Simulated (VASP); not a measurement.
Set up this calculation in VASP 6.6.1, as the native input.

| Item | Value |
| --- | --- |
| Task | single point |
| Functional | PBE |
| Dispersion | D3(BJ) |
| Potentials or basis | VASP PAW PBE potentials, release 64 (Mo_sv, Te) |
| Cutoff | 400 eV |
| k mesh | 12 × 12 × 1 |
| Occupations | gaussian, width 0.1 eV |
| Spin | no spin polarisation |
| Dipole correction | yes |
| Further INCAR settings | ALGO = Normal; EDIFF = 1e-06; NBANDS = 20; NELMDL = -8 |

The structure of Te2Mo lies in POSCAR:

```
Te2Mo
1.0
    3.5137757193      0.0000000000      0.0000000000
   -1.7568878597      3.0430190361      0.0000000000
    0.0000000000      0.0000000000     32.0000000000
Mo Te
1 2
Direct
    0.0000000000      0.0000000000      0.5000000000
    0.3333333333      0.6666666667      0.5576871777
    0.6666666667      0.3333333333      0.4423128223
```

This cell differs from its parent crystal: biaxial strain +0.020, then relaxed in part.

The input as run:

INCAR

```
PREC = Accurate ; ENCUT = 400
EDIFF = 1E-6 ; ISMEAR = 0
SIGMA = 0.1 ; LREAL = False
LASPH = True ; NELM = 120
ALGO = Normal ; ISIF = 2
LWAVE = False ; LCHARG = False
LDIPOL = True ; IDIPOL = 3
DIPOL = 0.5 0.5 0.500 ; GGA = PE
IVDW = 12 ; NBANDS = 20
GGA_COMPAT = False ; NELMDL = -8
```

KPOINTS

```
regular mesh
0
Gamma
  12 12 1
```

Potentials or basis: VASP PAW PBE potentials, release 64 (Mo_sv, Te).

Launch:

```sh
$ cat potpaw_PBE.64/Mo_sv/POTCAR potpaw_PBE.64/Te/POTCAR > POTCAR
$ mpirun -np 1 vasp_std > vasp.out
```

It gave:

The largest force is 0.012 eV/Å and the band gap on the k mesh is zero (bands 13 and 14 overlap by 0.18 eV). The dispersion energy per atom is -0.396 eV.

Caveat: the cell differs from its parent crystal (biaxial strain +0.020, then relaxed in part); spin-orbit coupling is left out, which moves the levels of the heavy elements.

Wall time 2.6 min on 1 thread of AMD EPYC (Zen 3), on a shared host, peak memory 0.33 GiB.
